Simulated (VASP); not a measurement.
# SrC4 (Cmmm) in VASP: single point with PBE

Aim: the single point of SrC4 with PBE.

Everything below comes from runs of VASP 6.6.1. Logs are shortened: lines on timing, memory, paths and dates and some standing lists are left out, and cuts for length are marked.

### Step 1. The cell of the first run

Symmetry: Cmmm, No. 65, orthorhombic system. The conventional cell has a = 8.569 Å, b = 8.569 Å, c = 3.938 Å, α = 90.00°, β = 90.00°, γ = 90.00°. Within 3.4 Å of Sr (site symmetry mmm) lie 6 C at 2.58 to 2.61 Å. C (site symmetry 2mm) has 1 Sr at 2.61 Å and 1 C at 3.34 Å within 3.4 Å. C (site symmetry m2m) has 2 Sr at 2.58 Å and 1 C at 3.34 Å within 3.4 Å.

### Step 2. Single point, PBE (atoms taken out)

Input file INCAR:

```
PREC     = Accurate       # precision mode
ENCUT    = 600            # plane-wave cutoff, eV
EDIFF    = 1E-6           # SCF threshold, eV
ISMEAR   = 0              # smearing method
SIGMA    = 0.1            # smearing width, eV
LREAL    = F              # projectors in reciprocal space
LASPH    = T              # aspherical terms in the spheres
NELM     = 120            # most SCF steps
ALGO     = Normal         # electronic algorithm
ISIF     = 2              # what is computed and relaxed
LWAVE    = F              # write WAVECAR
LCHARG   = F              # write CHGCAR
GGA      = PE             # functional
NBANDS   = 21             # bands
GGA_COMPAT= F
```

Input file KPOINTS:

```
Automatic mesh
0
Gamma
  4 4 4
```

Input file POSCAR:

```
SrC4
1.0
    4.2845133300     -4.2845133300      0.0000000000
    4.2845133300      4.2845133300      0.0000000000
    0.0000000000      0.0000000000      3.9384909600
Sr C
1 4
Direct
    0.0000000000      0.0000000000      0.0000000000
    0.6950000000      0.3050000000      0.0000000000
    0.3050000000      0.6950000000      0.0000000000
    0.8050000000      0.8050000000      0.5000000000
    0.1950000000      0.1950000000      0.5000000000
```

Potentials or basis: VASP PAW PBE potentials, release 64 (Sr_sv, C).

Started as:

```console
$ cat potpaw_PBE.64/Sr_sv/POTCAR potpaw_PBE.64/C/POTCAR > POTCAR
$ mpirun -np 1 vasp_std > vasp.out
```

OUTCAR:

```text
PREC = Accurate
   ENCUT = 600
   EDIFF = 1E-6
   ISMEAR = 0
   LREAL = F
   LASPH = T
   NELM = 120
   ISIF = 2
   GGA = PE

 ion  position               nearest neighbor table
   1  0.000  0.000  0.000-   4 2.58   5 2.58   4 2.58   5 2.58   2 2.61   3 2.61
   2  0.695  0.305  0.000-   1 2.61
   3  0.305  0.695  0.000-   1 2.61
   4  0.805  0.805  0.500-   1 2.58   1 2.58
   5  0.195  0.195  0.500-   1 2.58   1 2.58

  LATTYP: Found a simple tetragonal cell.
 ALAT       =     6.0592168595
 C/A-ratio  =     0.6500000002

  Lattice vectors:

 A1 = (   4.2845133300,  -4.2845133300,   0.0000000000)
 A2 = (   4.2845133300,   4.2845133300,   0.0000000000)
 A3 = (   0.0000000000,   0.0000000000,   3.9384909600)

Analysis of symmetry for initial positions (statically):
=====================================================================
 Subroutine PRICEL returns:
 Original cell was already a primitive cell.

 Routine SETGRP: Setting up the symmetry group for a
 simple tetragonal supercell.

 Subroutine GETGRP returns: Found  8 space group operations
 (whereof  8 operations were pure point group operations)
 out of a pool of 16 trial point group operations.

The static configuration has the point symmetry D_2h.

Analysis of symmetry for dynamics (positions and initial velocities):
=====================================================================
 Subroutine PRICEL returns:
 Original cell was already a primitive cell.

 Routine SETGRP: Setting up the symmetry group for a
 simple tetragonal supercell.

 Subroutine GETGRP returns: Found  8 space group operations
 (whereof  8 operations were pure point group operations)
 out of a pool of 16 trial point group operations.

The dynamic configuration has the point symmetry D_2h.

 Subroutine INISYM returns: Found  8 space group operations
 (whereof  8 operations are pure point group operations),
 and found     1 'primitive' translations

----------------------------------------------------------------------------------------

                                     Primitive cell

  volume of cell :     144.5982

  direct lattice vectors                    reciprocal lattice vectors
     4.284513330 -4.284513330  0.000000000     0.116699369 -0.116699369  0.000000000
     4.284513330  4.284513330  0.000000000     0.116699369  0.116699369  0.000000000
     0.000000000  0.000000000  3.938490960     0.000000000  0.000000000  0.253904353

  length of vectors
     6.059216859  6.059216859  3.938490960     0.165037830  0.165037830  0.253904353

  position of ions in fractional coordinates (direct lattice)
     0.000000000  0.000000000  0.000000000
     0.695000000  0.305000000  0.000000000
     0.305000000  0.695000000  0.000000000
     0.805000000  0.805000000  0.500000000
     0.195000000  0.195000000  0.500000000

  ion indices of the primitive-cell ions
   primitive index   ion index
                 1           1
                 2           2
                 3           3
                 4           4
                 5           5

----------------------------------------------------------------------------------------

 KPOINTS: Automatic mesh

Automatic generation of k-mesh.
 Grid dimensions read from file:
 generate k-points for:    4    4    4

 Generating k-lattice:

  Cartesian coordinates                     Fractional coordinates (reciprocal lattice)
     0.029174842 -0.029174842  0.000000000     0.250000000  0.000000000  0.000000000
     0.029174842  0.029174842  0.000000000     0.000000000  0.250000000  0.000000000
     0.000000000  0.000000000  0.063476088     0.000000000  0.000000000  0.250000000

  Length of vectors
     0.041259457  0.041259457  0.063476088

  Shift w.r.t. Gamma in fractional coordinates (k-lattice)
     0.000000000  0.000000000  0.000000000

 Subroutine IBZKPT returns following result:
 ===========================================

 Found     21 irreducible k-points:

 Following reciprocal coordinates:
            Coordinates               Weight
  0.000000  0.000000  0.000000      1.000000
  0.250000  0.000000  0.000000      4.000000
  0.500000  0.000000  0.000000      2.000000
  0.250000  0.250000  0.000000      2.000000
 -0.250000  0.250000  0.000000      2.000000
  0.500000  0.250000  0.000000      4.000000
[... 13 lines left out ...]
  0.500000  0.250000  0.500000      4.000000
  0.500000  0.500000  0.500000      1.000000
   k-points           NKPTS =     21   k-points in BZ     NKDIM =     21   number of bands    NBANDS=     21
   number of dos      NEDOS =    301   number of ions     NIONS =      5
   total plane-waves  NPLWV =  73728
   dimension x,y,z NGX =    48 NGY =   48 NGZ =   32
   dimension x,y,z NGXF=    96 NGYF=   96 NGZF=   64
   ions per type =               1   4
   NGX,Y,Z   is equivalent  to a cutoff of  13.17, 13.17, 13.51 a.u.
   NGXF,Y,Z  is equivalent  to a cutoff of  26.34, 26.34, 27.01 a.u.
 SYSTEM =  unknown system
   PREC   = accura    normal or accurate (medium, high low for compatibility)
   ISTART =      0    job   : 0-new  1-cont  2-samecut
   ICHARG =      2    charge: 1-file 2-atom 10-const
   ISPIN  =      1    spin polarized calculation?
   LNONCOLLINEAR =      F non collinear calculations
   LSORBIT =      F    spin-orbit coupling
   LASPH  =      T    aspherical Exc in radial PAW
   ENCUT  =  600.0 eV  44.10 Ry    6.64 a.u.  12.10 12.10  7.87*2*pi/ulx,y,z
   NELM   =    120;   NELMIN=  2; NELMDL= -5     # of ELM steps
   EDIFF  = 0.1E-05   stopping-criterion for ELM
   LREAL  =      F    real-space projection
   EDIFFG = 0.1E-04   stopping-criterion for IOM
   NSW    =      0    number of steps for IOM
   IBRION =     -1    ionic relax: 0-MD 1-quasi-New 2-CG
   NFREE  =      0    steps in history (QN), initial steepest desc. (CG)
   ISIF   =      2    stress and relaxation
   ISYM   =      2    0-nonsym 1-usesym 2-fastsym
   POTIM  = 0.5000    time-step for ionic-motion
   TEBEG  =    0.0;   TEEND  =   0.0 temperature during run
   PSTRESS=    0.0 pullay stress
   NELECT =      26.0000    total number of electrons
   NUPDOWN=      -1.0000    fix difference up-down
   EMIN   =  10.00;   EMAX   =-10.00  energy-range for DOS
   EFERMI =   0.00;   METHOD = LEGACY
   ISMEAR =     0;   SIGMA  =   0.10  broadening in eV -4-tet -1-fermi 0-gaus
   EFERMI_NEDOS =   21; number of points for ismear=-14 and -15
   IALGO  =     38    algorithm
   IMIX   =      4    mixing-type and parameters
     AMIX     =   0.40;   BMIX     =  1.00
     AMIX_MAG =   1.60;   BMIX_MAG =  1.00
  volume/ion in A,a.u.               =      28.92       195.16
  Fermi-wavevector in a.u.,A,eV,Ry     =   0.924014  1.746132 11.616668  0.853801
  Thomas-Fermi vector in A             =   2.049713
   LORBIT       =      0    0 simple, 1 ext, 2 COOP (PROOUT), +10 PAW based schemes
   GGA     = PE    functional components
   LHFCALC =     F    Hartree Fock is set to
   AEXX    =    0.0000 exact exchange contribution
   IVDW    =     0    specifies the selected vdW correction
   LEPSILON=     F    determine dielectric tensor
   LRPA    =     F    only Hartree local field effects (RPA)
 non-spin polarized calculation
 Gauss-broadening in eV      SIGMA  =   0.10
  energy-cutoff  :      600.00
  volume of cell :      144.60
 maximum number of plane-waves:      4880
   NGX = 25   NGY = 25   NGZ = 15

 number of electron      26.0000000 magnetization

 Free energy of the ion-electron system (eV)
  ---------------------------------------------------
  ext. energy  EPLUGINS =         0.00000000
  ---------------------------------------------------
  free energy    TOTEN  =       -12.50651892 eV

  energy without entropy =      -12.46114387  energy(sigma->0) =      -12.48383139

 E-fermi :  -1.6667     XC(G=0):  -7.1818

 val. band max:       -1.6750262449   @ k =   0.5000   0.0000   0.0000
 cond. band min:      -1.6519800931   @ k =   0.0000   0.0000   0.2500
 fundamental gap:      0.0230461518
 Fermi energy:        -1.6667443394

 k-point     1 :       0.0000    0.0000    0.0000
  band No.  band energies     occupation
      1     -34.9278      2.00000
      2     -17.2117      2.00000
      3     -17.1955      2.00000
      4     -16.9832      2.00000
      5     -10.7396      2.00000
      6      -9.9049      2.00000
[... 13 lines left out ...]
     20      -0.4530      0.00000
     21       4.0528      0.00000

 k-point     2 :       0.2500    0.0000    0.0000
  band No.  band energies     occupation
      1     -34.9278      2.00000
      2     -17.2132      2.00000
      3     -17.1963      2.00000
      4     -16.9831      2.00000
      5     -10.6258      2.00000
      6      -9.9676      2.00000
[... 13 lines left out ...]
     20      -0.4981      0.00000
     21       4.1965      0.00000

 k-point     3 :       0.5000    0.0000    0.0000
  band No.  band energies     occupation
      1     -34.9278      2.00000
      2     -17.2151      2.00000
      3     -17.1968      2.00000
      4     -16.9831      2.00000
      5     -10.4408      2.00000
      6     -10.0942      2.00000
[... 13 lines left out ...]
     20      -0.5970      0.00000
     21       4.3458      0.00000
[... 385 lines left out ...]
 k-point    20 :       0.5000    0.2500    0.5000
  band No.  band energies     occupation
      1     -34.9077      2.00000
      2     -17.4662      2.00000
      3     -17.1787      2.00000
      4     -17.0628      2.00000
      5     -10.0501      2.00000
      6      -9.9982      2.00000
[... 13 lines left out ...]
     20      -0.7661      0.00000
     21       4.5933      0.00000

 k-point    21 :       0.5000    0.5000    0.5000
  band No.  band energies     occupation
      1     -34.9077      2.00000
      2     -17.4658      2.00000
      3     -17.1794      2.00000
      4     -17.0633      2.00000
      5     -10.1046      2.00000
      6     -10.0093      2.00000
[... 13 lines left out ...]
     20      -0.6667      0.00000
     21       4.6441      0.00000

------------------------ aborting loop because EDIFF is reached ----------------------------------------

  FORCE on cell =-STRESS in cart. coord.  units (eV):
  Direction    XX          YY          ZZ          XY          YZ          ZX
  --------------------------------------------------------------------------------------
  -------------------------------------------------------------------------------------
  Total       -6.2597268     -4.7548757     -1.0180258      0.0000000      0.0000000      0.0000000
  in kB      -69.3590474    -52.6849899    -11.2799326      0.0000000      0.0000000      0.0000000
  external PRESSURE =     -44.4413233 kB  Pullay stress =       0.0000000 kB

 VOLUME and BASIS-vectors are now :
 -----------------------------------------------------------------------------
  energy-cutoff  :      600.00
  volume of cell :      144.60
      direct lattice vectors                 reciprocal lattice vectors
     4.284513330 -4.284513330  0.000000000     0.116699369 -0.116699369  0.000000000
     4.284513330  4.284513330  0.000000000     0.116699369  0.116699369  0.000000000
     0.000000000  0.000000000  3.938490960     0.000000000  0.000000000  0.253904353

 POSITION                                       TOTAL-FORCE (eV/Angst)
 -----------------------------------------------------------------------------------
      0.00000      0.00000      0.00000         0.000000      0.000000      0.000000
      4.28451     -1.67096      0.00000         0.000000      0.914404     -0.000000
      4.28451      1.67096      0.00000         0.000000     -0.914404      0.000000
      6.89807      0.00000      1.96925        -0.075596      0.000000      0.000000
      1.67096      0.00000      1.96925         0.075596      0.000000     -0.000000
 -----------------------------------------------------------------------------------
    total drift:                                0.000000      0.000000     -0.000000

  FREE ENERGIE OF THE ION-ELECTRON SYSTEM (eV)
  ---------------------------------------------------
  free  energy   TOTEN  =       -12.5065189193 eV

  energy  without entropy=      -12.4611438666  energy(sigma->0) =      -12.48383139
```

It took 56 s on 1 thread of Intel Xeon 8481C, shared host; peak memory 0.29 GiB.

What came out:

```yaml
Free_energy: -12.5065 eV
Pressure: -4.4 GPa
Largest_force: 0.914 eV/Å
Band_gap_on_the_k_mesh: zero (bands 13 and 14 overlap by 0.25 eV)
```

Forces in eV/Å, atoms in the order of the input:
```
Sr   0.000  0.000  0.000
C    0.000  0.914  0.000
C    0.000 -0.914  0.000
C   -0.076  0.000  0.000
C    0.076  0.000  0.000
```

Caveat: the k points lie up to 0.40 Å⁻¹ apart; the cell differs from its parent crystal (atoms taken out).

The gap in the log of VASP goes by the Fermi energy; the results here count the filled bands.